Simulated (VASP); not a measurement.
The system is B2SbAs.

```xyz
4
Lattice="1.7774 1.0262 5.8121 -1.7774 1.0262 5.8121 0.0000 -2.0524 5.8121" Properties=species:S:1:pos:R:3 pbc="T T T"
As    0.0000    0.0000    0.0231
Sb    0.0000    0.0000    8.7052
B     0.0000    0.0000   10.9847
B     0.0000    0.0000    2.0822
```

Base run:

| Quantity | Value |
| --- | --- |
| Program | VASP 6.6.1 |
| Functional | PBE |
| Potentials or basis | VASP PAW PBE potentials, release 64 (As, Sb, B) |
| Cutoff | 500 eV |
| k mesh | 6 × 6 × 6 |
| Occupations | gaussian, width 0.01 eV |
| Spin | no spin polarisation |

Its results: band gap on the k mesh 0.81 eV (least direct gap 1.39 eV); pressure 2.3 GPa; largest force 0.075 eV/Å.

Question: The run is repeated on the same cell with these changes: k mesh from 6 × 6 × 6 to 2 × 2 × 2. What comes out?

Answer: Band gap on the k mesh 0.76 eV (least direct gap 1.39 eV); pressure 6.1 GPa; largest force 0.329 eV/Å.

Caveats: some runs use coarse meshes; spin-orbit coupling is left out, which moves the levels of the heavy elements; semilocal functionals underestimate gaps, and a narrow one can read as zero (at least some runs).

A k mesh can miss the band edges.

Run times: of two timed runs behind this (PBE single point; inputs of 4 atoms), the shorter took 25 s of wall time and the longer 68 s, on one MPI rank of Intel Xeon 8481C. Launch command: `mpirun -np 1 vasp_std > vasp.out`. The hosts were shared with other jobs, which can slow a run.
